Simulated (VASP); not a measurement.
# Mg3Sb2 (P-3m1) in VASP: a series of runs

Runs on Mg3Sb2. Level: PBE. Tasks: single point.

Everything below comes from runs of VASP 6.6.1. Logs are shortened: lines on timing, memory, paths and dates and some standing lists are left out, and cuts for length are marked.

## 1. The cell of the first run

It takes space group P-3m1 (No. 164, trigonal). The conventional cell has a = 4.502 Å, b = 4.502 Å, c = 7.353 Å, α = 90.00°, β = 90.00°, γ = 120.00°. Within 3.8 Å of Mg (site symmetry 3m) lie 4 Sb at 2.81 to 2.97 Å and 6 Mg at 3.22 to 3.77 Å. Within 4.1 Å of Mg (site symmetry -3m) lie 6 Sb at 3.08 Å and 6 Mg at 3.77 Å. Sb (site symmetry 3m) has 7 Mg at 2.81 to 3.08 Å within 3.7 Å.

## 2. Single point, PBE (biaxial strain in the a-b plane: -2.0 %, then relaxed in part)

Contents of INCAR:

```
PREC = Accurate ; ENCUT = 600
EDIFF = 1E-6 ; ISMEAR = 0
SIGMA = 0.01 ; LREAL = False
LASPH = True ; NELM = 120
ALGO = Normal ; ISIF = 2
LWAVE = False ; LCHARG = False
GGA = PE ; NBANDS = 16
GGA_COMPAT = False
```

Contents of KPOINTS:

```
Automatic mesh
0
Gamma
  12 12 6
```

Contents of POSCAR:

```
Mg3Sb2
1.0
    4.5019897165      0.0000000000      0.0000000000
   -2.2509948582      3.8988374620      0.0000000000
    0.0000000000      0.0000000000      7.3531581632
Mg Sb
3 2
Direct
    0.3333333333      0.6666666667      0.6290422516
    0.6666666667      0.3333333333      0.3709577484
    0.0000000000      0.0000000000      0.0000000000
    0.3333333333      0.6666666667      0.2247841264
    0.6666666667      0.3333333333      0.7752158736
```

Potentials or basis: VASP PAW PBE potentials, release 64 (Mg, Sb).

Launch:

```bash
$ cat potpaw_PBE.64/Mg/POTCAR potpaw_PBE.64/Sb/POTCAR > POTCAR
$ mpirun -np 1 vasp_std > vasp.out
```

OUTCAR:

```text
PREC = Accurate
   ENCUT = 600
   EDIFF = 1E-6
   ISMEAR = 0
   LREAL = False
   LASPH = True
   NELM = 120
   ISIF = 2
   GGA = PE

 ion  position               nearest neighbor table
   1  0.333  0.667  0.629-   5 2.81   5 2.81   5 2.81   4 2.97   2 3.22   2 3.22   2 3.22
   2  0.667  0.333  0.371-   4 2.81   4 2.81   4 2.81   5 2.97   1 3.22   1 3.22   1 3.22
   3  0.000  0.000  0.000-   4 3.08   5 3.08   4 3.08   5 3.08   5 3.08   4 3.08
   4  0.333  0.667  0.225-   2 2.81   2 2.81   2 2.81   1 2.97   3 3.08   3 3.08   3 3.08
   5  0.667  0.333  0.775-   1 2.81   1 2.81   1 2.81   2 2.97   3 3.08   3 3.08   3 3.08

  LATTYP: Found a hexagonal cell.
 ALAT       =     4.5019897165
 C/A-ratio  =     1.6333129630

  Lattice vectors:

 A1 = (   4.5019897165,   0.0000000000,   0.0000000000)
 A2 = (  -2.2509948582,   3.8988374620,   0.0000000000)
 A3 = (   0.0000000000,   0.0000000000,   7.3531581632)

Analysis of symmetry for initial positions (statically):
=====================================================================
 Subroutine PRICEL returns:
 Original cell was already a primitive cell.

 Routine SETGRP: Setting up the symmetry group for a
 hexagonal supercell.

 Subroutine GETGRP returns: Found 12 space group operations
 (whereof 12 operations were pure point group operations)
 out of a pool of 24 trial point group operations.

The static configuration has the point symmetry D_3d.

Analysis of symmetry for dynamics (positions and initial velocities):
=====================================================================
 Subroutine PRICEL returns:
 Original cell was already a primitive cell.

 Routine SETGRP: Setting up the symmetry group for a
 hexagonal supercell.

 Subroutine GETGRP returns: Found 12 space group operations
 (whereof 12 operations were pure point group operations)
 out of a pool of 24 trial point group operations.

The dynamic configuration has the point symmetry D_3d.

 Subroutine INISYM returns: Found 12 space group operations
 (whereof 12 operations are pure point group operations),
 and found     1 'primitive' translations

----------------------------------------------------------------------------------------

                                     Primitive cell

  volume of cell :     129.0665

  direct lattice vectors                    reciprocal lattice vectors
     4.501989716  0.000000000  0.000000000     0.222124008  0.128243356  0.000000000
[... 91 lines left out ...]
   NELM   =    120;   NELMIN=  2; NELMDL= -5     # of ELM steps
   EDIFF  = 0.1E-05   stopping-criterion for ELM
   LREAL  =      F    real-space projection
   EDIFFG = 0.1E-04   stopping-criterion for IOM
   NSW    =      0    number of steps for IOM
   IBRION =     -1    ionic relax: 0-MD 1-quasi-New 2-CG
   NFREE  =      0    steps in history (QN), initial steepest desc. (CG)
   ISIF   =      2    stress and relaxation
   ISYM   =      2    0-nonsym 1-usesym 2-fastsym
   POTIM  = 0.5000    time-step for ionic-motion
   TEBEG  =    0.0;   TEEND  =   0.0 temperature during run
   PSTRESS=    0.0 pullay stress
   NELECT =      16.0000    total number of electrons
   NUPDOWN=      -1.0000    fix difference up-down
   EMIN   =  10.00;   EMAX   =-10.00  energy-range for DOS
   EFERMI =   0.00;   METHOD = LEGACY
   ISMEAR =     0;   SIGMA  =   0.01  broadening in eV -4-tet -1-fermi 0-gaus
   EFERMI_NEDOS =   21; number of points for ismear=-14 and -15
   IALGO  =     38    algorithm
   IMIX   =      4    mixing-type and parameters
     AMIX     =   0.40;   BMIX     =  1.00
     AMIX_MAG =   1.60;   BMIX_MAG =  1.00
  volume/ion in A,a.u.               =      25.81       174.20
  Fermi-wavevector in a.u.,A,eV,Ry     =   0.816288  1.542561  9.065927  0.666327
  Thomas-Fermi vector in A             =   1.926530
   LORBIT       =      0    0 simple, 1 ext, 2 COOP (PROOUT), +10 PAW based schemes
   GGA     = PE    functional components
   LHFCALC =     F    Hartree Fock is set to
   AEXX    =    0.0000 exact exchange contribution
   IVDW    =     0    specifies the selected vdW correction
   LEPSILON=     F    determine dielectric tensor
   LRPA    =     F    only Hartree local field effects (RPA)
 non-spin polarized calculation
 Gauss-broadening in eV      SIGMA  =   0.01
  energy-cutoff  :      600.00
  volume of cell :      129.07
 maximum number of plane-waves:      4353
   NGX = 17   NGY = 17   NGZ = 29

 number of electron      16.0000000 magnetization

 Free energy of the ion-electron system (eV)
  ---------------------------------------------------
  ext. energy  EPLUGINS =         0.00000000
  ---------------------------------------------------
  free energy    TOTEN  =       -14.61252966 eV

  energy without entropy =      -14.61252966  energy(sigma->0) =      -14.61252966

 E-fermi :   4.5216     XC(G=0):  -8.8498

 val. band max:        4.4330423352   @ k =   0.0000   0.0000   0.0000
 cond. band min:       4.7122466730   @ k =   0.0000   0.4167   0.3333
 fundamental gap:      0.2792043378
 Fermi energy:         4.5215631118

 k-point     1 :       0.0000    0.0000    0.0000
  band No.  band energies     occupation
      1      -5.7877      2.00000
      2      -4.5783      2.00000
      3      -0.4889      2.00000
      4       3.6198      2.00000
      5       3.6198      2.00000
      6       4.2856      2.00000
[... 433 lines left out ...]
      3      -0.0310      2.00000
      4       2.2304      2.00000
      5       2.7651      2.00000
      6       3.2209      2.00000
[... 8 lines left out ...]
     15       8.6456      0.00000
     16       9.4400      0.00000

 [... further k-points ...]
[... 5 lines left out ...]
  --------------------------------------------------------------------------------------
  -------------------------------------------------------------------------------------
  Total        1.7805243      1.7805243      0.0382127      0.0000000      0.0000000     -0.0000000
  in kB       22.1026802     22.1026802      0.4743564      0.0000000      0.0000000     -0.0000000
  external PRESSURE =      14.8932389 kB  Pullay stress =       0.0000000 kB

 VOLUME and BASIS-vectors are now :
 -----------------------------------------------------------------------------
  energy-cutoff  :      600.00
  volume of cell :      129.07
      direct lattice vectors                 reciprocal lattice vectors
     4.501989716  0.000000000  0.000000000     0.222124008  0.128243356  0.000000000
    -2.250994858  3.898837462  0.000000000     0.000000000  0.256486712  0.000000000
     0.000000000  0.000000000  7.353158163     0.000000000  0.000000000  0.135995987

 POSITION                                       TOTAL-FORCE (eV/Angst)
 -----------------------------------------------------------------------------------
     -0.00000      2.59922      4.62545         0.000000     -0.000000     -0.009031
      2.25099      1.29961      2.72771         0.000000      0.000000      0.009031
      0.00000      0.00000      0.00000         0.000000      0.000000      0.000000
     -0.00000      2.59922      1.65287         0.000000     -0.000000     -0.010849
      2.25099      1.29961      5.70028        -0.000000      0.000000      0.010849
 -----------------------------------------------------------------------------------
    total drift:                               -0.000000      0.000000     -0.000000

  FREE ENERGIE OF THE ION-ELECTRON SYSTEM (eV)
  ---------------------------------------------------
  free  energy   TOTEN  =       -14.6125296635 eV

  energy  without entropy=      -14.6125296635  energy(sigma->0) =      -14.61252966
```

stdout:

```text
POSCAR found type information on POSCAR MgSb
 POSCAR found :  2 types and       5 ions
 scaLAPACK will be used
 LDA part: xc-table for (Slater+PW92), standard interpolation
 POSCAR, INCAR and KPOINTS ok, starting setup
 FFT: planning ... GRIDC
 FFT: planning ... GRID_SOFT
 FFT: planning ... GRID
 WAVECAR not read
 entering main loop
```

Run time: 2.1 min. Hardware: 1 thread of Oxide Virtual Turin-like, shared host; peak memory 0.41 GiB.

What came out:

- Free energy: -14.6125 eV
- Pressure: 1.5 GPa
- Largest force: 0.011 eV/Å
- Band gap on the k mesh: 0.28 eV (least direct gap 1.32 eV)

Forces on the atoms (eV/Å):
```
Mg   0.000  0.000 -0.009
Mg   0.000  0.000  0.009
Mg   0.000  0.000  0.000
Sb   0.000  0.000 -0.011
Sb   0.000  0.000  0.011
```

Stress tensor (GPa, compression positive):
```
2.21 0.00 0.00
0.00 2.21 0.00
0.00 0.00 0.05
```

Levels at points of the mesh, in eV from the valence-band top:
```csv
k point,band 5,band 6,band 7,band 8,band 9,band 10,band 11,band 12
"(0.00, 0.00, 0.00)",-0.81,-0.15,-0.15,0.00,1.32,1.64,3.37,3.37
"(0.50, 0.00, 0.00)",-3.17,-2.13,-2.06,-0.72,0.65,2.16,2.21,2.96
"(0.00, 0.00, 0.50)",-0.51,-0.51,-0.47,-0.47,2.14,2.21,3.03,3.03
"(0.50, 0.00, 0.50)",-1.64,-1.62,-1.49,-1.42,0.60,1.30,1.90,2.26
```

Caveat: the cell differs from its parent crystal (biaxial strain in the a-b plane: -2.0 %, then relaxed in part); semilocal functionals underestimate gaps, and a narrow one can read as zero; spin-orbit coupling is left out, which moves the levels of the heavy elements.

## 3. Single point, PBE (biaxial strain in the a-b plane: -2.0 %)

Contents of INCAR:

```
PREC = Accurate
ENCUT = 600
EDIFF = 1E-6
ISMEAR = 0
SIGMA = 0.01
LREAL = False
LASPH = True
NELM = 120
ALGO = Normal
ISIF = 2
LWAVE = False
LCHARG = False
GGA = PE
NBANDS = 16
GGA_COMPAT = False
```

KPOINTS is that of step 2.

Contents of POSCAR:

```
Mg3Sb2
1.0
    4.5019897165      0.0000000000      0.0000000000
   -2.2509948582      3.8988374620      0.0000000000
    0.0000000000      0.0000000000      7.3615667216
Mg Sb
3 2
Direct
    0.3333333333      0.6666666667      0.6319625088
    0.6666666667      0.3333333333      0.3680374912
    0.0000000000      0.0000000000      0.0000000000
    0.3333333333      0.6666666667      0.2256274185
    0.6666666667      0.3333333333      0.7743725815
```

Potentials or basis: VASP PAW PBE potentials, release 64 (Mg, Sb).

Launch:

```bash
$ cat potpaw_PBE.64/Mg/POTCAR potpaw_PBE.64/Sb/POTCAR > POTCAR
$ mpirun -np 1 vasp_std > vasp.out
```

OUTCAR:

```text
PREC = Accurate
   ENCUT = 600
   EDIFF = 1E-6
   ISMEAR = 0
   LREAL = False
   LASPH = True
   NELM = 120
   ISIF = 2
   GGA = PE

 ion  position               nearest neighbor table
   1  0.333  0.667  0.632-   5 2.80   5 2.80   5 2.80   4 2.99   2 3.25   2 3.25   2 3.25
   2  0.667  0.333  0.368-   4 2.80   4 2.80   4 2.80   5 2.99   1 3.25   1 3.25   1 3.25
   3  0.000  0.000  0.000-   4 3.08   5 3.08   4 3.08   5 3.08   5 3.08   4 3.08
   4  0.333  0.667  0.226-   2 2.80   2 2.80   2 2.80   1 2.99   3 3.08   3 3.08   3 3.08
   5  0.667  0.333  0.774-   1 2.80   1 2.80   1 2.80   2 2.99   3 3.08   3 3.08   3 3.08

  LATTYP: Found a hexagonal cell.
 ALAT       =     4.5019897165
 C/A-ratio  =     1.6351807057

  Lattice vectors:

 A1 = (   4.5019897165,   0.0000000000,   0.0000000000)
 A2 = (  -2.2509948582,   3.8988374620,   0.0000000000)
 A3 = (   0.0000000000,   0.0000000000,   7.3615667216)

Analysis of symmetry for initial positions (statically):
=====================================================================
 Subroutine PRICEL returns:
 Original cell was already a primitive cell.

 Routine SETGRP: Setting up the symmetry group for a
 hexagonal supercell.

 Subroutine GETGRP returns: Found 12 space group operations
 (whereof 12 operations were pure point group operations)
 out of a pool of 24 trial point group operations.

The static configuration has the point symmetry D_3d.

Analysis of symmetry for dynamics (positions and initial velocities):
=====================================================================
 Subroutine PRICEL returns:
 Original cell was already a primitive cell.

 Routine SETGRP: Setting up the symmetry group for a
 hexagonal supercell.

 Subroutine GETGRP returns: Found 12 space group operations
 (whereof 12 operations were pure point group operations)
 out of a pool of 24 trial point group operations.

The dynamic configuration has the point symmetry D_3d.

 Subroutine INISYM returns: Found 12 space group operations
[... 120 lines left out ...]
   IALGO  =     38    algorithm
   IMIX   =      4    mixing-type and parameters
     AMIX     =   0.40;   BMIX     =  1.00
     AMIX_MAG =   1.60;   BMIX_MAG =  1.00
  volume/ion in A,a.u.               =      25.84       174.40
  Fermi-wavevector in a.u.,A,eV,Ry     =   0.815978  1.541974  9.059022  0.665819
  Thomas-Fermi vector in A             =   1.926163
   LORBIT       =      0    0 simple, 1 ext, 2 COOP (PROOUT), +10 PAW based schemes
   GGA     = PE    functional components
   LHFCALC =     F    Hartree Fock is set to
   AEXX    =    0.0000 exact exchange contribution
   IVDW    =     0    specifies the selected vdW correction
   LEPSILON=     F    determine dielectric tensor
   LRPA    =     F    only Hartree local field effects (RPA)
 non-spin polarized calculation
 Gauss-broadening in eV      SIGMA  =   0.01
  energy-cutoff  :      600.00
  volume of cell :      129.21
 maximum number of plane-waves:      4353
   NGX = 17   NGY = 17   NGZ = 29

 number of electron      16.0000000 magnetization

 Free energy of the ion-electron system (eV)
  ---------------------------------------------------
  ext. energy  EPLUGINS =         0.00000000
  ---------------------------------------------------
  free energy    TOTEN  =       -14.60994289 eV

  energy without entropy =      -14.60994289  energy(sigma->0) =      -14.60994289

 E-fermi :   4.5110     XC(G=0):  -8.8440

 val. band max:        4.4364355111   @ k =   0.0000   0.0000   0.0000
 cond. band min:       4.7045913490   @ k =   0.0000   0.4167   0.3333
 fundamental gap:      0.2681558379
 Fermi energy:         4.5109841080

 k-point     1 :       0.0000    0.0000    0.0000
  band No.  band energies     occupation
      1      -5.7937      2.00000
      2      -4.5975      2.00000
      3      -0.4730      2.00000
      4       3.6061      2.00000
      5       3.6061      2.00000
      6       4.2645      2.00000
[... 433 lines left out ...]
      3      -0.0171      2.00000
      4       2.2169      2.00000
      5       2.7510      2.00000
      6       3.2080      2.00000
[... 8 lines left out ...]
     15       8.6740      0.00000
     16       9.4277      0.00000

 [... further k-points ...]
[... 5 lines left out ...]
  --------------------------------------------------------------------------------------
  -------------------------------------------------------------------------------------
  Total        1.8652478      1.8652478     -0.0749864      0.0000000      0.0000000     -0.0000000
  in kB       23.1279547     23.1279547     -0.9297860      0.0000000      0.0000000     -0.0000000
  external PRESSURE =      15.1087078 kB  Pullay stress =       0.0000000 kB

 VOLUME and BASIS-vectors are now :
 -----------------------------------------------------------------------------
  energy-cutoff  :      600.00
  volume of cell :      129.21
      direct lattice vectors                 reciprocal lattice vectors
     4.501989716  0.000000000  0.000000000     0.222124008  0.128243356  0.000000000
    -2.250994858  3.898837462  0.000000000     0.000000000  0.256486712  0.000000000
     0.000000000  0.000000000  7.361566722     0.000000000  0.000000000  0.135840649

 POSITION                                       TOTAL-FORCE (eV/Angst)
 -----------------------------------------------------------------------------------
     -0.00000      2.59922      4.65223         0.000000      0.000000     -0.095989
      2.25099      1.29961      2.70933         0.000000     -0.000000      0.095989
      0.00000      0.00000      0.00000         0.000000      0.000000     -0.000000
     -0.00000      2.59922      1.66097         0.000000      0.000000     -0.037145
      2.25099      1.29961      5.70060        -0.000000     -0.000000      0.037145
 -----------------------------------------------------------------------------------
    total drift:                                0.000000     -0.000000      0.000000

  FREE ENERGIE OF THE ION-ELECTRON SYSTEM (eV)
  ---------------------------------------------------
  free  energy   TOTEN  =       -14.6099428898 eV

  energy  without entropy=      -14.6099428898  energy(sigma->0) =      -14.60994289
```

stdout:

```text
POSCAR found type information on POSCAR MgSb
 POSCAR found :  2 types and       5 ions
 scaLAPACK will be used
 LDA part: xc-table for (Slater+PW92), standard interpolation
 POSCAR, INCAR and KPOINTS ok, starting setup
 FFT: planning ... GRIDC
 FFT: planning ... GRID_SOFT
 FFT: planning ... GRID
 WAVECAR not read
 entering main loop
```

Run time: 2.7 min. Hardware: 1 thread of Oxide Virtual Turin-like, shared host; peak memory 0.41 GiB.

What came out:

- Free energy: -14.6099 eV
- Pressure: 1.5 GPa
- Largest force: 0.096 eV/Å
- Band gap on the k mesh: 0.27 eV (least direct gap 1.30 eV)

Forces on the atoms (eV/Å):
```
Mg   0.000  0.000 -0.096
Mg   0.000  0.000  0.096
Mg   0.000  0.000  0.000
Sb   0.000  0.000 -0.037
Sb   0.000  0.000  0.037
```

Levels at points of the mesh, in eV from the valence-band top:
```csv
k point,band 6,band 7,band 8,band 9,band 10,band 11
"(0.00, 0.00, 0.00)",-0.17,-0.17,0.00,1.30,1.62,3.34
"(0.50, 0.00, 0.00)",-2.12,-2.08,-0.76,0.64,2.14,2.22
"(0.00, 0.00, 0.50)",-0.53,-0.49,-0.49,2.12,2.20,3.02
"(0.50, 0.00, 0.50)",-1.62,-1.49,-1.44,0.58,1.30,1.88
```

Caveat: the cell differs from its parent crystal (biaxial strain in the a-b plane: -2.0 %); semilocal functionals underestimate gaps, and a narrow one can read as zero; spin-orbit coupling is left out, which moves the levels of the heavy elements.

## 4. Single point, PBE

This run uses another cell than the first one, of 26.59 Å³/atom.

INCAR: that of step 3 with these lines changed.

```diff
@@ -11,4 +11,6 @@
 LWAVE = False
-LCHARG = False
+LCHARG = True
 GGA = PE
+LELF = True
+LVHAR = True
 NBANDS = 16
```

Contents of KPOINTS:

```
regular mesh
0
Gamma
  12 12 6
```

POSCAR: that of step 3 with these lines changed.

```diff
@@ -2,5 +2,5 @@
 1.0
-    4.5019897165      0.0000000000      0.0000000000
-   -2.2509948582      3.8988374620      0.0000000000
-    0.0000000000      0.0000000000      7.3615667216
+    4.5938670576      0.0000000000      0.0000000000
+   -2.2969335288      3.9784055735      0.0000000000
+    0.0000000000      0.0000000000      7.2742754166
 Mg Sb
```

Launch:

```bash
$ cat potpaw_PBE.64/Mg/POTCAR potpaw_PBE.64/Sb/POTCAR > POTCAR
$ mpirun -np 1 vasp_std > vasp.out
```

Wall time 2.7 min (1 thread of Oxide Virtual Turin-like, shared host); peak memory 0.44 GiB.

It converged, with:

```yaml
Free_energy: -14.6482 eV
Pressure: 0.1 GPa
Largest_force: 0.011 eV/Å
Band_gap_on_the_k_mesh: 0.08 eV (least direct gap 1.02 eV)
```

Forces in eV/Å, atoms in the order of the input:
```
Mg   0.000  0.000  0.000
Mg   0.000  0.000  0.000
Mg   0.000  0.000  0.000
Sb   0.000  0.000 -0.011
Sb   0.000  0.000  0.011
```

Levels at points of the mesh, in eV from the valence-band top:
```tsv
k point	band 4	band 5	band 6	band 7	band 8	band 9	band 10	band 11	band 12	band 13
(0.00, 0.00, 0.00)	-1.08	-1.08	-0.38	-0.38	0.00	1.02	1.19	3.04	3.04	3.82
(0.50, 0.00, 0.00)	-3.72	-3.21	-2.26	-2.18	-0.87	0.37	1.93	2.15	2.79	4.95
(0.00, 0.00, 0.50)	-2.99	-0.77	-0.77	-0.71	-0.71	1.75	1.80	2.69	2.69	3.55
(0.50, 0.00, 0.50)	-4.52	-1.83	-1.67	-1.61	-1.51	0.43	1.31	1.71	2.20	4.52
```

Caveat: semilocal functionals underestimate gaps, and a narrow one can read as zero; spin-orbit coupling is left out, which moves the levels of the heavy elements. A k mesh can miss the band edges.

(Continued in part 2 of 3.)
